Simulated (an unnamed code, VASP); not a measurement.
P in VASP and in the unnamed code

Contents of INCAR:

```
SYSTEM = P
ALGO     = Normal         ! electronic algorithm
EDIFF    = 1E-6           ! SCF threshold, eV
ENCUT    = 500            ! plane-wave cutoff, eV
GGA      = PE             ! functional
GGA_COMPAT= .FALSE.      
ISIF     = 2              ! what is computed and relaxed
ISMEAR   = 0              ! smearing method
LASPH    = .TRUE.         ! aspherical terms in the spheres
LCHARG   = .FALSE.        ! write CHGCAR
LREAL    = .FALSE.        ! projectors in reciprocal space
LWAVE    = .FALSE.        ! write WAVECAR
NBANDS   = 12             ! bands
NELM     = 120            ! most SCF steps
PREC     = Accurate       ! precision mode
SIGMA    = 0.1            ! smearing width, eV
```

The input KPOINTS:

```
k-points
0
G
  6 6 6
  0 0 0
```

POSCAR

```
P
1.0
    1.6974069678      0.9799983698      3.1476377144
   -1.6974069678      0.9799983698      3.1476377144
    0.0000000000     -1.9599967395      3.1476377144
P
2
Direct
    0.2275400000      0.2275400000      0.2275400000
    0.7724600000      0.7724600000      0.7724600000
```

Input for the unnamed code:

```yaml
crystal:
  lattice:
    - [1.6974069678, 0.9799983698, 3.1476377144]
    - [-1.6974069678, 0.9799983698, 3.1476377144]
    - [0.0, -1.9599967395, 3.1476377144]
  atoms:
    - { symbol: P, position: [0.22754, 0.22754, 0.22754] }
    - { symbol: P, position: [0.77246, 0.77246, 0.77246] }
basis:
  ecutwfc: 420
kpoints:
  mp_grid: { grid: [6, 6, 6] }
hamiltonian:
  xc: pbe
scf:
  occupations: { method: gaussian, width: 0.1 }
output:
  forces: true
  stress: true
  eigenvalues: true
```

Alike in both runs: task single point; functional PBE; k mesh 6 × 6 × 6; occupations gaussian, width 0.1 eV; no spin polarisation.

|  | VASP | unnamed code |
| --- | --- | --- |
| version | VASP 6.6.1 | unnamed code |
| potentials or method | VASP PAW PBE potentials, release 64 (P) | scalar-relativistic, plane waves, PAW |
| plane-wave cutoff (eV) | 500 | 420 |
| valence electrons in the cell | 10 | 10 |

```tsv
	VASP	unnamed code	unnamed code less VASP
gap on the k mesh at the Fermi level (eV)	none	none	-
pressure (GPa)	4.1	4.4	+0.27
traceless stress, the component that is largest in VASP (GPa)	-2.69	-2.86	-0.174
rms of the force components (eV/Å)	0.011	0.043	+0.0320
```

Atom by atom the forces differ by 0.032 eV/Å (rms over components). A gap of «none» marks a metal or a gap that the smearing closes.

The k mesh is coarse, so the values compare programs but aren't converged.

Time and hardware:

|  | VASP | unnamed code |
| --- | --- | --- |
| wall time | not given | 2.1 s |
| run on | 1 core | 1 thread |
| processor | Intel Xeon 8259CL | not recorded |
| launch command | `mpirun -np 1 vasp_std > vasp.out` | `dft run input.yaml --threads 1 --pin off --max-ram 1331MiB --backend cpu --events-out ev --progress --plain --runs-dir out` |

Each time is that of a single run on a host shared with other jobs, which can slow it. A time includes anything else that the run computed. The unnamed code was a development build.
